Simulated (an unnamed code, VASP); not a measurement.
Ta: VASP beside the unnamed code

File POSCAR:

```
Ta
1.0
    2.8879886106      0.0000000000      0.0000000000
   -1.4439943053      2.5010715026      0.0000000000
    0.0000000000      0.0000000000      5.1181138697
Ta
2
Direct
    0.6666666667      0.3333333333      0.7500000000
    0.3333333333      0.6666666667      0.2500000000
```

The input INCAR.step1:

```
PREC = Accurate
ENCUT = 520
ISMEAR = 0
SIGMA = 0.15
LREAL = F
LASPH = T
NELM = 60
NBANDS = 18
GGA = PE
ALGO = Normal
EDIFF = 1E-4
LWAVE = T
LCHARG = F
```

File INCAR.step2:

```
PREC = Accurate
ENCUT = 520
EDIFF = 1E-6
ISMEAR = 0
SIGMA = 0.15
LREAL = F
LASPH = T
NELM = 60
ALGO = Normal
ISIF = 2
LWAVE = F
LCHARG = F
METAGGA = R2SCAN
LMIXTAU = T
NBANDS = 18
ISTART = 1
```

KPOINTS

```
regular mesh
0
Gamma
  24 24 14
```

Input for the unnamed code:

```yaml
crystal:
  lattice:
    - [2.8879886106, 0.0, 0.0]
    - [-1.4439943053, 2.5010715026, 0.0]
    - [0.0, 0.0, 5.1181138697]
  atoms:
    - { symbol: Ta, position: [0.6666666667, 0.3333333333, 0.75] }
    - { symbol: Ta, position: [0.3333333333, 0.6666666667, 0.25] }
basis:
  ecutwfc: 500
kpoints:
  mp_grid: { grid: [24, 24, 14] }
hamiltonian:
  xc: r2scan
scf:
  occupations: { method: gaussian, width: 0.15 }
output:
  forces: true
  stress: true
  eigenvalues: true
```

Alike in both runs: task single point; functional r2SCAN; k mesh 24 × 24 × 14; occupations gaussian, width 0.15 eV; no spin polarisation.

```csv
,VASP,unnamed code
version,VASP 6.6.1,unnamed code
potentials or method,"VASP PAW PBE potentials, release 64 (Ta_pv)","scalar-relativistic, plane waves, PAW"
plane-wave cutoff (eV),520,500
valence electrons in the cell,22,26
```

```csv
,VASP,unnamed code,unnamed code less VASP
gap on the k mesh at the Fermi level (eV),none,none,-
pressure (GPa),0.6,0.1,-0.55
```

VASP's potentials were made for PBE, not for r2SCAN. A gap of «none» marks a metal or a gap that the smearing closes. The functional is the same, so the differences come from potentials, cutoffs and numerics. VASP's potentials hold 22 valence electrons a cell and the unnamed code's 26, so a difference there can come from the potentials and not from the codes.

Neither program's run includes spin-orbit coupling.

Run times:

|  | VASP | unnamed code |
| --- | --- | --- |
| wall time | not given | 54 s |
| run on | 1 core | 1 thread |
| processor | Intel Xeon 8259CL | Intel Xeon at 2.5 GHz (Skylake/Cascade Lake) |
| launch command | `mpirun -np 1 vasp_std > vasp.out` | `dft run input.yaml --threads 1 --pin off --max-ram 2560MiB --backend cpu --events-out ev --progress --plain --runs-dir out` |

Each run was timed once on a host shared with other jobs, which can slow it. A run may also have computed things that aren't shown. The unnamed code was a development build. These times show the scale of the cost.
